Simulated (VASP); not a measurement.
# Li2Se (Fm-3m) in VASP: a series of runs

Runs on Li2Se. Level: PBEsol. Tasks: single point.

Everything below comes from runs of VASP 6.6.1. Logs are shortened: lines on timing, memory, paths and dates and some standing lists are left out, and cuts for length are marked.

**1. The cell of the first run**

It takes space group Fm-3m (No. 225, cubic). The conventional cell has a = 6.343 Å, b = 6.343 Å, c = 6.343 Å, α = 90.00°, β = 90.00°, γ = 90.00°. Within 3.6 Å of Li (site symmetry -43m) lie 4 Se at 2.75 Å and 6 Li at 3.17 Å. Within 3.6 Å of Se (site symmetry m-3m) lie 8 Li at 2.75 Å.

**2. Single point, PBEsol (K replaced by Li, lengths x 0.829, strained)**

INCAR

```
SYSTEM = Li2Se
  PREC = Accurate
  ENCUT = 750
  EDIFF = 1E-6
  ISMEAR = 0
  SIGMA = 0.1
  LREAL = .FALSE.
  LASPH = .TRUE.
  NELM = 120
  ALGO = Normal
  ISIF = 2
  LWAVE = .FALSE.
  LCHARG = .FALSE.
  GGA = PS
  NBANDS = 13
  GGA_COMPAT = .FALSE.
```

KPOINTS

```
regular mesh
0
G
  6 6 6
  0 0 0
```

POSCAR

```
Li2Se
1.0
    0.0000000000      3.1715095562      3.1715095562
    3.1715095562      0.0000000000      3.1715095562
    3.1715095562      3.1715095562      0.0000000000
Li Se
2 1
Direct
    0.2500000000      0.2500000000      0.2500000000
    0.7500000000      0.7500000000      0.7500000000
    0.0000000000      0.0000000000      0.0000000000
```

Potentials or basis: VASP PAW PBE potentials, release 64 (Li_sv, Se).

On the command line:

```console
cat potpaw_PBE.64/Li_sv/POTCAR potpaw_PBE.64/Se/POTCAR > POTCAR
mpirun -np 1 vasp_std > vasp.out
```

OUTCAR:

```text
SYSTEM = Li2Se
   PREC = Accurate
   ENCUT = 750
   EDIFF = 1E-6
   ISMEAR = 0
   LREAL = .FALSE.
   LASPH = .TRUE.
   NELM = 120
   ISIF = 2
   GGA = PS

 ion  position               nearest neighbor table
   1  0.250  0.250  0.250-
   2  0.750  0.750  0.750-
   3  0.000  0.000  0.000-

  LATTYP: Found a face centered cubic cell.
 ALAT       =     6.3430191124

  Lattice vectors:

 A1 = (   0.0000000000,   3.1715095562,   3.1715095562)
 A2 = (   3.1715095562,   0.0000000000,   3.1715095562)
 A3 = (   3.1715095562,   3.1715095562,   0.0000000000)

Analysis of symmetry for initial positions (statically):
=====================================================================
 Subroutine PRICEL returns:
 Original cell was already a primitive cell.

 Routine SETGRP: Setting up the symmetry group for a
 face centered cubic supercell.

 Subroutine GETGRP returns: Found 48 space group operations
 (whereof 48 operations were pure point group operations)
 out of a pool of 48 trial point group operations.

The static configuration has the point symmetry O_h .

Analysis of symmetry for dynamics (positions and initial velocities):
=====================================================================
 Subroutine PRICEL returns:
 Original cell was already a primitive cell.

 Routine SETGRP: Setting up the symmetry group for a
 face centered cubic supercell.

 Subroutine GETGRP returns: Found 48 space group operations
 (whereof 48 operations were pure point group operations)
 out of a pool of 48 trial point group operations.

The dynamic configuration has the point symmetry O_h .

 Subroutine INISYM returns: Found 48 space group operations
 (whereof 48 operations are pure point group operations),
 and found     1 'primitive' translations

----------------------------------------------------------------------------------------

                                     Primitive cell

  volume of cell :      63.8011

  direct lattice vectors                    reciprocal lattice vectors
     0.000000000  3.171509556  3.171509556    -0.157653632  0.157653632  0.157653632
     3.171509556  0.000000000  3.171509556     0.157653632 -0.157653632  0.157653632
     3.171509556  3.171509556  0.000000000     0.157653632  0.157653632 -0.157653632

  length of vectors
     4.485191828  4.485191828  4.485191828     0.273064100  0.273064100  0.273064100

  position of ions in fractional coordinates (direct lattice)
     0.250000000  0.250000000  0.250000000
     0.750000000  0.750000000  0.750000000
     0.000000000  0.000000000  0.000000000

  ion indices of the primitive-cell ions
   primitive index   ion index
                 1           1
                 2           2
                 3           3

----------------------------------------------------------------------------------------

 KPOINTS: regular mesh

Automatic generation of k-mesh.
 Grid dimensions read from file:
 generate k-points for:    6    6    6

 Generating k-lattice:

  Cartesian coordinates                     Fractional coordinates (reciprocal lattice)
    -0.026275605  0.026275605  0.026275605     0.166666667  0.000000000  0.000000000
     0.026275605 -0.026275605  0.026275605     0.000000000  0.166666667  0.000000000
     0.026275605  0.026275605 -0.026275605     0.000000000  0.000000000  0.166666667

  Length of vectors
     0.045510683  0.045510683  0.045510683

  Shift w.r.t. Gamma in fractional coordinates (k-lattice)
     0.000000000  0.000000000  0.000000000

 Subroutine IBZKPT returns following result:
 ===========================================

 Found     16 irreducible k-points:

 Following reciprocal coordinates:
            Coordinates               Weight
  0.000000  0.000000  0.000000      1.000000
  0.166667  0.000000  0.000000      8.000000
  0.333333  0.000000  0.000000      8.000000
  0.500000  0.000000  0.000000      4.000000
  0.166667  0.166667  0.000000      6.000000
  0.333333  0.166667  0.000000     24.000000
[... 8 lines left out ...]
 -0.333333  0.333333  0.166667     24.000000
 -0.333333  0.500000  0.166667     12.000000
   k-points           NKPTS =     16   k-points in BZ     NKDIM =     16   number of bands    NBANDS=     13
   number of dos      NEDOS =    301   number of ions     NIONS =      3
   total plane-waves  NPLWV =  64000
   dimension x,y,z NGX =    40 NGY =   40 NGZ =   40
   dimension x,y,z NGXF=    80 NGYF=   80 NGZF=   80
   ions per type =               2   1
   NGX,Y,Z   is equivalent  to a cutoff of  14.83, 14.83, 14.83 a.u.
   NGXF,Y,Z  is equivalent  to a cutoff of  29.65, 29.65, 29.65 a.u.
 SYSTEM =  Li2Se
   PREC   = accura    normal or accurate (medium, high low for compatibility)
   ISTART =      0    job   : 0-new  1-cont  2-samecut
   ICHARG =      2    charge: 1-file 2-atom 10-const
   ISPIN  =      1    spin polarized calculation?
   LNONCOLLINEAR =      F non collinear calculations
   LSORBIT =      F    spin-orbit coupling
   LASPH  =      T    aspherical Exc in radial PAW
   ENCUT  =  750.0 eV  55.12 Ry    7.42 a.u.  10.02 10.02 10.02*2*pi/ulx,y,z
   NELM   =    120;   NELMIN=  2; NELMDL= -5     # of ELM steps
   EDIFF  = 0.1E-05   stopping-criterion for ELM
   LREAL  =      F    real-space projection
   EDIFFG = 0.1E-04   stopping-criterion for IOM
   NSW    =      0    number of steps for IOM
   IBRION =     -1    ionic relax: 0-MD 1-quasi-New 2-CG
   NFREE  =      0    steps in history (QN), initial steepest desc. (CG)
   ISIF   =      2    stress and relaxation
   ISYM   =      2    0-nonsym 1-usesym 2-fastsym
   POTIM  = 0.5000    time-step for ionic-motion
   TEBEG  =    0.0;   TEEND  =   0.0 temperature during run
   PSTRESS=    0.0 pullay stress
   NELECT =      12.0000    total number of electrons
   NUPDOWN=      -1.0000    fix difference up-down
   EMIN   =  10.00;   EMAX   =-10.00  energy-range for DOS
   EFERMI =   0.00;   METHOD = LEGACY
   ISMEAR =     0;   SIGMA  =   0.10  broadening in eV -4-tet -1-fermi 0-gaus
   EFERMI_NEDOS =   21; number of points for ismear=-14 and -15
   IALGO  =     38    algorithm
   IMIX   =      4    mixing-type and parameters
     AMIX     =   0.40;   BMIX     =  1.00
     AMIX_MAG =   1.60;   BMIX_MAG =  1.00
  volume/ion in A,a.u.               =      21.27       143.52
  Fermi-wavevector in a.u.,A,eV,Ry     =   0.937978  1.772521 11.970438  0.879802
  Thomas-Fermi vector in A             =   2.065143
   LORBIT       =      0    0 simple, 1 ext, 2 COOP (PROOUT), +10 PAW based schemes
   GGA     = PS    functional components
   LHFCALC =     F    Hartree Fock is set to
   AEXX    =    0.0000 exact exchange contribution
   IVDW    =     0    specifies the selected vdW correction
   LEPSILON=     F    determine dielectric tensor
   LRPA    =     F    only Hartree local field effects (RPA)
 non-spin polarized calculation
 Gauss-broadening in eV      SIGMA  =   0.10
  energy-cutoff  :      750.00
  volume of cell :       63.80
 maximum number of plane-waves:      2993
   NGX = 21   NGY = 21   NGZ = 21

 number of electron      12.0000000 magnetization

 Free energy of the ion-electron system (eV)
  ---------------------------------------------------
  ext. energy  EPLUGINS =         0.00000000
  ---------------------------------------------------
  free energy    TOTEN  =       -11.37037955 eV

  energy without entropy =      -11.37037955  energy(sigma->0) =      -11.37037955

 E-fermi :   0.6013     XC(G=0):  -7.7922

 val. band max:        0.0850315591   @ k =   0.0000   0.0000   0.0000
 cond. band min:       2.7068905327   @ k =   0.0000   0.0000   0.0000
 fundamental gap:      2.6218589736
 Fermi energy:         0.6013397597

 k-point     1 :       0.0000    0.0000    0.0000
  band No.  band energies     occupation
      1     -44.2610      2.00000
      2     -44.2482      2.00000
      3     -10.9415      2.00000
      4       0.0850      2.00000
      5       0.0850      2.00000
      6       0.0850      2.00000
      7       2.7069      0.00000
      8       5.5429      0.00000
      9       5.5429      0.00000
     10       5.5429      0.00000
     11      10.1135      0.00000
     12      10.1135      0.00000
     13      10.2402      0.00000

 k-point     2 :       0.1667    0.0000    0.0000
  band No.  band energies     occupation
      1     -44.2601      2.00000
      2     -44.2491      2.00000
      3     -10.8817      2.00000
      4      -0.7865      2.00000
      5      -0.0338      2.00000
      6      -0.0338      2.00000
      7       3.4424      0.00000
      8       5.8490      0.00000
      9       5.8490      0.00000
     10       5.9449      0.00000
     11       8.7139      0.00000
     12       8.7139      0.00000
     13      10.3052      0.00000

 k-point     3 :       0.3333    0.0000    0.0000
  band No.  band energies     occupation
      1     -44.2577      2.00000
      2     -44.2513      2.00000
      3     -10.7549      2.00000
      4      -1.9039      2.00000
      5      -0.2402      2.00000
      6      -0.2402      2.00000
      7       4.2186      0.00000
      8       5.9936      0.00000
      9       5.9936      0.00000
     10       6.7727      0.00000
     11       9.0462      0.00000
     12       9.0462      0.00000
     13      10.6476      0.00000
[... 177 lines left out ...]
 k-point    15 :      -0.3333    0.3333    0.1667
  band No.  band energies     occupation
      1     -44.2544      2.00000
      2     -44.2544      2.00000
      3     -10.6266      2.00000
      4      -1.8987      2.00000
      5      -1.2615      2.00000
      6      -0.8724      2.00000
      7       5.0215      0.00000
      8       5.5190      0.00000
      9       7.5820      0.00000
     10       7.9869      0.00000
     11       8.2508      0.00000
     12       9.8311      0.00000
     13      11.6907      0.00000

 k-point    16 :      -0.3333    0.5000    0.1667
  band No.  band energies     occupation
      1     -44.2555      2.00000
      2     -44.2533      2.00000
      3     -10.6067      2.00000
      4      -1.6860      2.00000
      5      -1.2949      2.00000
      6      -1.2513      2.00000
      7       4.1032      0.00000
      8       6.5672      0.00000
      9       6.9128      0.00000
     10       8.4507      0.00000
     11       9.5617      0.00000
     12      10.3494      0.00000
     13      11.2227      0.00000

------------------------ aborting loop because EDIFF is reached ----------------------------------------

  FORCE on cell =-STRESS in cart. coord.  units (eV):
  Direction    XX          YY          ZZ          XY          YZ          ZX
  --------------------------------------------------------------------------------------
  -------------------------------------------------------------------------------------
  Total       -1.8735310     -1.8735310     -1.8735310      0.0000000      0.0000000     -0.0000000
  in kB      -47.0482425    -47.0482425    -47.0482425      0.0000000      0.0000000     -0.0000000
  external PRESSURE =     -47.0482425 kB  Pullay stress =       0.0000000 kB

 VOLUME and BASIS-vectors are now :
 -----------------------------------------------------------------------------
  energy-cutoff  :      750.00
  volume of cell :       63.80
      direct lattice vectors                 reciprocal lattice vectors
     0.000000000  3.171509556  3.171509556    -0.157653632  0.157653632  0.157653632
     3.171509556  0.000000000  3.171509556     0.157653632 -0.157653632  0.157653632
     3.171509556  3.171509556  0.000000000     0.157653632  0.157653632 -0.157653632

 POSITION                                       TOTAL-FORCE (eV/Angst)
 -----------------------------------------------------------------------------------
      1.58575      1.58575      1.58575         0.000000      0.000000      0.000000
      4.75726      4.75726      4.75726        -0.000000     -0.000000     -0.000000
      0.00000      0.00000      0.00000        -0.000000      0.000000     -0.000000
 -----------------------------------------------------------------------------------
    total drift:                                0.000000     -0.000000      0.000000

  FREE ENERGIE OF THE ION-ELECTRON SYSTEM (eV)
  ---------------------------------------------------
  free  energy   TOTEN  =       -11.3703795460 eV

  energy  without entropy=      -11.3703795460  energy(sigma->0) =      -11.37037955
```

It took 25 s on 1 thread of AMD EPYC 7R13 (Zen 3), shared host; peak memory 0.2 GiB.

Results:

```
Free energy            : -11.3704 eV
Pressure               : -4.7 GPa
Band gap on the k mesh : 2.62 eV
```

Caveat: the cell differs from its parent crystal (K replaced by Li, lengths x 0.829, strained); the cell stands under tension; the PAW data sets were made with another functional, which shifts forces and pressure a little. A k mesh can miss the band edges.

**3. Single point, PBEsol (K replaced by Li, lengths x 0.829, strained)**

INCAR

```
SYSTEM = Li2Se
PREC = Accurate ; ENCUT = 750
EDIFF = 1E-6 ; ISMEAR = 0
SIGMA = 0.02 ; LREAL = .False.
LASPH = .True. ; NELM = 120
ALGO = Normal ; ISIF = 2
LWAVE = .False. ; LCHARG = .True.
GGA = PS ; LELF = .True.
LVHAR = .True. ; NBANDS = 13
GGA_COMPAT = .False.
```

KPOINTS

```
Automatic mesh
0
Gamma
  6 6 6
  0 0 0
```

POSCAR is that of step 2.

Potentials or basis: VASP PAW PBE potentials, release 64 (Li_sv, Se).

On the command line:

```console
cat potpaw_PBE.64/Li_sv/POTCAR potpaw_PBE.64/Se/POTCAR > POTCAR
mpirun -np 1 vasp_std > vasp.out
```

Wall time 22 s (1 thread of AMD EPYC 7R13 (Zen 3), shared host); peak memory 0.21 GiB.

The run converged. Its results:

* Free energy: -11.3704 eV
* Pressure: -4.7 GPa
* Band gap on the k mesh: 2.62 eV

Levels at points of the mesh, in eV from the valence-band top:
```csv
k point,band 3,band 4,band 5,band 6,band 7,band 8,band 9,band 10
"(0.00, 0.00, 0.00)",-11.03,0.00,0.00,0.00,2.62,5.46,5.46,5.46
"(0.50, 0.00, 0.00)",-10.77,-2.43,-0.42,-0.42,4.40,5.77,5.77,7.08
"(0.50, 0.50, 0.00)",-10.69,-1.94,-1.15,-1.15,2.93,5.70,9.17,9.17
```

Caveat: the cell differs from its parent crystal (K replaced by Li, lengths x 0.829, strained); the cell stands under tension; the PAW data sets were made with another functional, which shifts forces and pressure a little. A k mesh can miss the band edges.
